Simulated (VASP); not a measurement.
The system is Mg3Te2O.

```
Mg Te O
1.0
    -2.97792    2.97792    4.14305
     2.97792   -2.97792    4.14305
     2.97792    2.97792   -4.14305
Mg Te O
3 2 1
Direct
  0.75000 0.25000 0.50000
  0.25000 0.75000 0.50000
  0.50000 0.50000 0.00000
  0.50000 0.00000 0.50000
  0.00000 0.50000 0.50000
  0.00000 0.00000 0.00000
```

The cell was generated, and may not be a known phase.

| Property | Result |
| --- | --- |
| Program | VASP 6.6.1 |
| Task | relaxation of cell and atoms |
| Functional | PBE |
| Potentials or basis | VASP PAW PBE potentials, release 64 (Mg, Te, O) |
| Cutoff | 600 eV |
| k mesh | 3 × 3 × 3 |
| Occupations | gaussian, width 0.15 eV |
| Spin | no spin polarisation |

At the start: pressure 28.8 GPa; volume 24.49 Å³/atom.

Task: How do energy, volume and symmetry change on relaxing?

Result: Over 10 steps the energy falls by 1589.3 meV/atom and the volume is 26.62 Å³/atom (+8.7 %); space group I4/mmm (No. 139, to 0.1 Å) before and after.

The path:
```
step  energy change (eV)  largest force (eV/Å)  pressure (GPa)  volume (Å³)
   1              0.0000                0.0000           28.84       146.96
   2             -6.8881                0.0000           -7.54       238.82
   3             -8.6529                0.0000           -3.24       192.29
   4             -8.6556                0.0000           -3.79       195.36
   5             -8.6580                0.0000           -3.56       194.03
   6             -9.1944                0.0000           -2.79       177.52
   7             -9.5232                0.0000            0.05       160.01
   8             -9.5261                0.0000            0.75       157.39
   9             -9.5270                0.0000            0.51       158.24
  10             -9.5357                0.0000            0.06       159.74
```

Final structure:
```
Mg Te O
1.0
    -2.65447    2.65447    5.66762
     2.65447   -2.65447    5.66762
     2.65447    2.65447   -5.66762
Mg Te O
3 2 1
Direct
  0.75000 0.25000 0.50000
  0.25000 0.75000 0.50000
  0.50000 0.50000 0.00000
  0.50000 0.00000 0.50000
  0.00000 0.50000 0.50000
  0.00000 0.00000 0.00000
```

Caveat: the k points lie up to 0.44 Å⁻¹ apart in the final cell, too coarse for converged energies and pressures of a metal; a cell axis changed by over 15 % at a fixed basis, so the end point is rough.

Run time: the PBE cell relaxation behind this (6 atoms in its input) took 8.3 min of wall time on one MPI rank of Intel Xeon 8481C. Command: `mpirun -np 1 vasp_std > vasp.out`. The host was shared, so the time is rough.
